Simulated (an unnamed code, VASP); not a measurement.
# BaZrO3: VASP beside the unnamed code

Contents of INCAR:

```
SYSTEM = BaZrO3
  PREC = Accurate
  ENCUT = 520
  EDIFF = 1E-6
  ISMEAR = 0
  SIGMA = 0.05
  LREAL = .FALSE.
  LASPH = .TRUE.
  NELM = 150
  ALGO = Normal
  ISIF = 2
  LWAVE = .FALSE.
  LCHARG = .FALSE.
  MAGMOM = 0 0 0 0 0 0 0 0 0 0 0 0 0 0 0
  LORBIT = 11
  LSORBIT = .TRUE.
  GGA_COMPAT = .FALSE.
  LORBMOM = .TRUE.
  LMAXMIX = 4
  LDAU = .TRUE.
  LDAUTYPE = 2
  LDAUL = -1 2 -1
  LDAUU = 0 6 0
  LDAUJ = 0 0 0
  LDAUPRINT = 1
  GGA = PE
  NBANDS = 55
```

Contents of KPOINTS:

```
Automatic mesh
0
G
  6 6 6
  0 0 0
```

POSCAR

```
BaZrO3
1.0
    4.2271748875      0.0000000000      0.0000000000
    0.0000000000      4.2271748875      0.0000000000
    0.0000000000      0.0000000000      4.2271748875
Ba Zr O
1 1 3
Direct
    0.0000000000      0.0000000000      0.0000000000
    0.5000000000      0.5000000000      0.5000000000
    0.0000000000      0.5000000000      0.5000000000
    0.5000000000      0.5000000000      0.0000000000
    0.5000000000      0.0000000000      0.5000000000
```

Input for the unnamed code:

```yaml
crystal:
  lattice:
    - [4.2271748875, 0.0, 0.0]
    - [0.0, 4.2271748875, 0.0]
    - [0.0, 0.0, 4.2271748875]
  atoms:
    - { symbol: Ba, position: [0.0, 0.0, 0.0] }
    - { symbol: Zr, position: [0.5, 0.5, 0.5] }
    - { symbol: O, position: [0.0, 0.5, 0.5] }
    - { symbol: O, position: [0.5, 0.5, 0.0] }
    - { symbol: O, position: [0.5, 0.0, 0.5] }
basis:
  ecutwfc: 420
  ecutrho_ratio: 4
kpoints:
  mp_grid: { grid: [6, 6, 6] }
hamiltonian:
  xc: pbe
  hubbard: { sites: [{ species: Zr, l: d, u_eff: 6.0 }], double_counting: fll }
scf:
  occupations: { method: gaussian, width: 0.05 }
output:
  forces: true
  stress: true
  write_density: true
  write_potential: true
  elf: true
  volumetric_format: npy
magnetization:
  noncollinear: true
  spin_orbit: true
```

Alike in both runs: task single point; functional PBE; k mesh 6 × 6 × 6; occupations gaussian, width 0.05 eV; non-collinear spin, spin-orbit coupling; Hubbard terms Zr d U = 6.0 eV.

```csv
,VASP,unnamed code
version,VASP 6.6.1,unnamed code
potentials or method,"VASP PAW PBE potentials, release 64 (Ba_sv, Zr_sv, O)","plane waves, PAW"
plane-wave cutoff (eV),520,420
valence electrons in the cell,40,40
```

The unnamed code gave:

- pressure (GPa): 3.0

Q: Estimate VASP's values.

A: Pressure (GPa): 6.7.

The programs project onto different local orbitals, so the same U acts differently, and such runs can settle in different states.

Run times:

- unnamed code: 18 s of wall time on 4 threads of an Arm Neoverse N1, started by `dft run input.yaml --threads 4 --pin off --max-ram 7168MiB --backend cpu --events-out ev --progress --plain --runs-dir out`.

Each run was timed once on a host shared with other jobs, which can slow it. A time includes anything else that the run computed. The unnamed code was a development build. These times show the scale of the cost.
